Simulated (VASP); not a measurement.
# GaMo (Cmmm) in VASP: single point with PBE

Aim: the single point of GaMo with PBE.

Program: VASP 6.6.1. These are calculated values, not measurements. Logs are shortened: lines on timing, memory, paths and dates and some standing lists are left out, and cuts for length are marked.

## (1) The cell of the first run

The structure is orthorhombic, space group Cmmm (No. 65). The conventional cell has a = 6.308 Å, b = 6.972 Å, c = 2.777 Å, α = 90.00°, β = 90.00°, γ = 90.00°. Within 3.4 Å of Ga (site symmetry 2mm) lie 3 Ga at 2.55 to 2.78 Å and 8 Mo at 2.71 to 2.83 Å. Mo (site symmetry m2m) has 8 Ga at 2.71 to 2.83 Å and 5 Mo at 2.75 to 3.24 Å within 3.6 Å.

The cell was generated, and may not be a known phase.

## (2) Single point, PBE

Input file INCAR:

```
SYSTEM = GaMo
  PREC = Accurate
  ENCUT = 520
  EDIFF = 1E-7
  ISMEAR = 0
  SIGMA = 0.2
  LREAL = .False.
  LASPH = .True.
  NELM = 100
  ALGO = Fast
  ISIF = 2
  LWAVE = .False.
  LCHARG = .False.
  GGA = PE
  NBANDS = 35
```

Input file KPOINTS:

```
regular mesh
0
Gamma
  4 4 6
  0 0 0
```

Input file POSCAR:

```
GaMo
1.0
    3.4859371823     -3.1540830902      0.0000000000
    3.4859371823      3.1540830902      0.0000000000
    0.0000000000      0.0000000000      2.7767230030
Ga Mo
2 2
Direct
    0.7979698294      0.2020301706      0.5000000000
    0.2020301706      0.7979698294      0.5000000000
    0.3024393237      0.3024393237      0.0000000000
    0.6975606763      0.6975606763      0.0000000000
```

Potentials or basis: VASP PAW PBE potentials, release 64 (Ga_d, Mo_sv).

Run with:

```sh
$ cat potpaw_PBE.64/Ga_d/POTCAR potpaw_PBE.64/Mo_sv/POTCAR > POTCAR
$ mpirun -np 1 vasp_std > vasp.out
```

OUTCAR:

```text
SYSTEM = GaMo
   PREC = Accurate
   ENCUT = 520
   EDIFF = 1E-7
   ISMEAR = 0
   LREAL = .False.
   LASPH = .True.
   NELM = 100
   ISIF = 2
   GGA = PE

 ion  position               nearest neighbor table
   1  0.798  0.202  0.500-   2 2.55   3 2.71   4 2.71   3 2.71   4 2.71   3 2.83   3 2.83   4 2.83
                             4 2.83
   2  0.202  0.798  0.500-   1 2.55   3 2.71   4 2.71   3 2.71   4 2.71   3 2.83   3 2.83   4 2.83
                             4 2.83
   3  0.302  0.302  0.000-   1 2.71   2 2.71   1 2.71   2 2.71   4 2.75   2 2.83   2 2.83   1 2.83
                             1 2.83   4 3.24   4 3.24
   4  0.698  0.698  0.000-   1 2.71   2 2.71   1 2.71   2 2.71   3 2.75   2 2.83   1 2.83   1 2.83
                             2 2.83   3 3.24   3 3.24

  LATTYP: Found a base centered orthorhombic cell.
 ALAT       =     6.3081661804
 B/A-ratio  =     1.1052141249
 C/A-ratio  =     0.4401791144

  Lattice vectors:

 A1 = (  -3.4859371823,  -3.1540830902,   0.0000000000)
 A2 = (   3.4859371823,  -3.1540830902,   0.0000000000)
 A3 = (   0.0000000000,   0.0000000000,   2.7767230030)

Analysis of symmetry for initial positions (statically):
=====================================================================
 Subroutine PRICEL returns:
 Original cell was already a primitive cell.

 Routine SETGRP: Setting up the symmetry group for a
 base centered orthorhombic supercell.

 Subroutine GETGRP returns: Found  8 space group operations
 (whereof  8 operations were pure point group operations)
 out of a pool of  8 trial point group operations.

The static configuration has the point symmetry D_2h.

Analysis of symmetry for dynamics (positions and initial velocities):
=====================================================================
 Subroutine PRICEL returns:
 Original cell was already a primitive cell.

 Routine SETGRP: Setting up the symmetry group for a
 base centered orthorhombic supercell.

 Subroutine GETGRP returns: Found  8 space group operations
 (whereof  8 operations were pure point group operations)
 out of a pool of  8 trial point group operations.

The dynamic configuration has the point symmetry D_2h.

 Subroutine INISYM returns: Found  8 space group operations
 (whereof  8 operations are pure point group operations),
 and found     1 'primitive' translations

----------------------------------------------------------------------------------------

                                     Primitive cell

  volume of cell :      61.0598

  direct lattice vectors                    reciprocal lattice vectors
     3.485937182 -3.154083090  0.000000000     0.143433451 -0.158524676  0.000000000
[... 95 lines left out ...]
   NFREE  =      0    steps in history (QN), initial steepest desc. (CG)
   ISIF   =      2    stress and relaxation
   ISYM   =      2    0-nonsym 1-usesym 2-fastsym
   POTIM  = 0.5000    time-step for ionic-motion
   TEBEG  =    0.0;   TEEND  =   0.0 temperature during run
   PSTRESS=    0.0 pullay stress
   NELECT =      54.0000    total number of electrons
   NUPDOWN=      -1.0000    fix difference up-down
   EMIN   =  10.00;   EMAX   =-10.00  energy-range for DOS
   EFERMI =   0.00;   METHOD = LEGACY
   ISMEAR =     0;   SIGMA  =   0.20  broadening in eV -4-tet -1-fermi 0-gaus
   EFERMI_NEDOS =   21; number of points for ismear=-14 and -15
   IALGO  =     68    algorithm
   IMIX   =      4    mixing-type and parameters
     AMIX     =   0.40;   BMIX     =  1.00
     AMIX_MAG =   1.60;   BMIX_MAG =  1.00
  volume/ion in A,a.u.               =      15.26       103.01
  Fermi-wavevector in a.u.,A,eV,Ry     =   1.571403  2.969522 33.596981  2.469308
  Thomas-Fermi vector in A             =   2.672992
   LORBIT       =      0    0 simple, 1 ext, 2 COOP (PROOUT), +10 PAW based schemes
   GGA     = PE    functional components
   LHFCALC =     F    Hartree Fock is set to
   AEXX    =    0.0000 exact exchange contribution
   IVDW    =     0    specifies the selected vdW correction
   LEPSILON=     F    determine dielectric tensor
   LRPA    =     F    only Hartree local field effects (RPA)
 non-spin polarized calculation
 RMM-DIIS sequential band-by-band and
 Gauss-broadening in eV      SIGMA  =   0.20
  energy-cutoff  :      520.00
  volume of cell :       61.06
 maximum number of plane-waves:      1662
 NGX is ok and might be reduce to    36

 number of electron      54.0000012 magnetization

 Free energy of the ion-electron system (eV)
  ---------------------------------------------------
  ext. energy  EPLUGINS =         0.00000000
  ---------------------------------------------------
  free energy    TOTEN  =       -27.45405569 eV

  energy without entropy =      -27.40405845  energy(sigma->0) =      -27.42905707

 E-fermi :  10.2047     XC(G=0): -12.8344

 val. band max:       10.1760874687   @ k =   0.5000   0.0000   0.3333
 cond. band min:      10.3196769512   @ k =   0.5000   0.2500   0.1667
 fundamental gap:      0.1435894825
 Fermi energy:        10.2047136039

 k-point     1 :       0.0000    0.0000    0.0000
  band No.  band energies     occupation
      1     -50.8038      2.00000
      2     -50.7369      2.00000
      3     -25.1273      2.00000
      4     -24.9302      2.00000
      5     -24.7957      2.00000
      6     -24.6809      2.00000
[... 901 lines left out ...]
     34      14.6126      0.00000
     35      16.5332      0.00000

 [... further k-points ...]

------------------------ aborting loop because EDIFF is reached ----------------------------------------

  FORCE on cell =-STRESS in cart. coord.  units (eV):
  Direction    XX          YY          ZZ          XY          YZ          ZX
  --------------------------------------------------------------------------------------
  -------------------------------------------------------------------------------------
  Total        0.3636309      0.1588866      0.1433971     -0.0000000      0.0000000      0.0000000
  in kB        9.5414884      4.1691028      3.7626674     -0.0000000      0.0000000      0.0000000
  external PRESSURE =       5.8244196 kB  Pullay stress =       0.0000000 kB

 VOLUME and BASIS-vectors are now :
 -----------------------------------------------------------------------------
  energy-cutoff  :      520.00
  volume of cell :       61.06
      direct lattice vectors                 reciprocal lattice vectors
     3.485937182 -3.154083090  0.000000000     0.143433451 -0.158524676  0.000000000
     3.485937182  3.154083090  0.000000000     0.143433451  0.158524676  0.000000000
     0.000000000  0.000000000  2.776723003     0.000000000  0.000000000  0.360136751

 POSITION                                       TOTAL-FORCE (eV/Angst)
 -----------------------------------------------------------------------------------
      3.48594     -1.87964      1.38836        -0.000000     -0.049029      0.000000
      3.48594      1.87964      1.38836        -0.000000      0.049029      0.000000
      2.10857      0.00000      0.00000        -0.006408      0.000000      0.000000
      4.86331      0.00000      0.00000         0.006408      0.000000      0.000000
 -----------------------------------------------------------------------------------
    total drift:                                0.000000      0.000000      0.000000

  FREE ENERGIE OF THE ION-ELECTRON SYSTEM (eV)
  ---------------------------------------------------
  free  energy   TOTEN  =       -27.4540556899 eV

  energy  without entropy=      -27.4040584526  energy(sigma->0) =      -27.42905707
```

stdout:

```text
POSCAR found type information on POSCAR GaMo
 POSCAR found :  2 types and       4 ions
 scaLAPACK will be used
 LDA part: xc-table for (Slater+PW92), standard interpolation
 POSCAR, INCAR and KPOINTS ok, starting setup
 FFT: planning ... GRIDC
 FFT: planning ... GRID_SOFT
 FFT: planning ... GRID
 WAVECAR not read
 entering main loop
```

Wall time 40 s (1 thread of Intel Xeon 8481C, shared host); peak memory 0.2 GiB.

Results:

```yaml
Free_energy: -27.4541 eV
Pressure: 0.6 GPa
Largest_force: 0.049 eV/Å
Band_gap_on_the_k_mesh: zero (bands 27 and 28 overlap by 1.34 eV)
```

Forces in eV/Å, atoms in the order of the input:
```
Ga   0.000 -0.049  0.000
Ga   0.000  0.049  0.000
Mo  -0.006  0.000  0.000
Mo   0.006  0.000  0.000
```

Caveat: the k points lie up to 0.38 Å⁻¹ apart, too coarse for converged energies and pressures of a metal.

The gap in the log of VASP goes by the Fermi energy; the results here count the filled bands.